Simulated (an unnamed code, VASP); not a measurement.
## BaAg2As2 in VASP and in the unnamed code

```
CELL_PARAMETERS angstrom
-2.23812 2.23812 5.62305
2.23812 -2.23812 5.62305
2.23812 2.23812 -5.62305
ATOMIC_POSITIONS crystal
Ba 0.00000 0.00000 0.00000
Ag 0.75000 0.25000 0.50000
Ag 0.25000 0.75000 0.50000
As 0.38325 0.38325 0.00000
As 0.61675 0.61675 0.00000
```

Alike in both runs: functional PBEsol; k mesh 8 × 8 × 8; occupations fermi-dirac, width 0.1 eV; no spin polarisation.

The unnamed code relaxed the structure, and its values are those at the end. VASP's run is a single point on that final structure, the one shown.

```csv
,VASP,unnamed code
version,VASP 6.6.1,unnamed code
potentials or method,"VASP PAW PBE potentials, release 64 (Ba_sv, Ag, As)",PAW plane waves
plane-wave cutoff (eV),520,420
valence electrons in the cell,42,78
```

|  | VASP | unnamed code | unnamed code less VASP |
| --- | --- | --- | --- |
| gap on the k mesh at the Fermi level (eV) | none | none | - |
| pressure (GPa) | 0.5 | 0.0 | -0.46 |
| rms of the force components (eV/Å) | 0.013 | 0.000 | -0.0126 |

VASP's potentials were made for PBE, not for PBEsol, and the unnamed code warns of the same on its side. A gap of «none» marks a metal or a gap that the smearing closes. With one functional, cell and mesh, what is left measures potentials, basis and numerics. VASP's potentials hold 42 valence electrons a cell and the unnamed code's 78, so a difference there can come from the potentials and not from the codes.

Spin-orbit coupling is off throughout.

Cost of the runs:

|  | VASP | unnamed code |
| --- | --- | --- |
| wall time | not given | 64 s |
| run on | 1 core | 2 threads |
| processor | Intel Xeon 6975P-C (Granite Rapids) | Arm Neoverse V1 |
| launch command | `mpirun -np 1 vasp_std > vasp.out` | `dft run input.yaml --threads 2 --pin off --max-ram 5632MiB --backend cpu --events-out ev --progress --plain --runs-dir out` |

Each time is that of a single run on a host shared with other jobs, which can slow it. The unnamed code's time covers its whole relaxation, of 6 steps. The unnamed code was a development build. These times show the scale of the cost.
